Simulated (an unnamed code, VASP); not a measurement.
## TiO2 in VASP and in the unnamed code

```xyz
6
Lattice="-1.8996 1.8996 4.8489 1.8996 -1.8996 4.8489 1.8996 1.8996 -4.8489" Properties=species:S:1:pos:R:3 pbc="T T T"
Ti    0.0000    0.0000    0.0000
Ti    0.0000    1.8996    2.4245
O     0.0000    0.0000    2.0026
O     0.0000    1.8996    4.4271
O     0.0000    1.8996    0.4219
O     0.0000    0.0000    7.6953
```

Alike in both runs: functional PBE; k mesh 10 × 10 × 10; occupations gaussian, width 0.02 eV; no spin polarisation.

The unnamed code relaxed the structure, and its values are those at the end. VASP's run is a single point on that final structure, the one shown.

```csv
,VASP,unnamed code
version,VASP 6.6.1,unnamed code
potentials or method,"VASP PAW PBE potentials, release 64 (Ti_sv, O), cutoff 600 eV","scalar-relativistic, all-electron LAPW"
```

|  | VASP | unnamed code | unnamed code less VASP |
| --- | --- | --- | --- |
| gap on the k mesh at the Fermi level (eV) | 2.11 | 2.13 | +0.017 |
| least direct gap on the mesh (eV) | 2.41 | 2.42 | +0.016 |
| pressure (GPa) | 0.4 | 0.0 | -0.42 |
| rms of the force components (eV/Å) | 0.007 | 0.001 | -0.0068 |

The unnamed code ran all-electron here, and VASP with PAW potentials.

How long it took:

|  | VASP | unnamed code |
| --- | --- | --- |
| wall time | not given | 17 min |
| run on | 1 core | 1 thread |
| processor | virtual AMD Turin | Arm Neoverse N1 |
| launch command | `mpirun -np 1 vasp_std > vasp.out` | `dft run input.yaml --threads 1 --pin off --max-ram 3072MiB --backend cpu --events-out ev --progress --plain --runs-dir out` |

Each run was timed once on a shared host, so it is rough. The unnamed code's time covers its whole relaxation, of 4 steps. The unnamed code was a development build. These times show the scale of the cost.
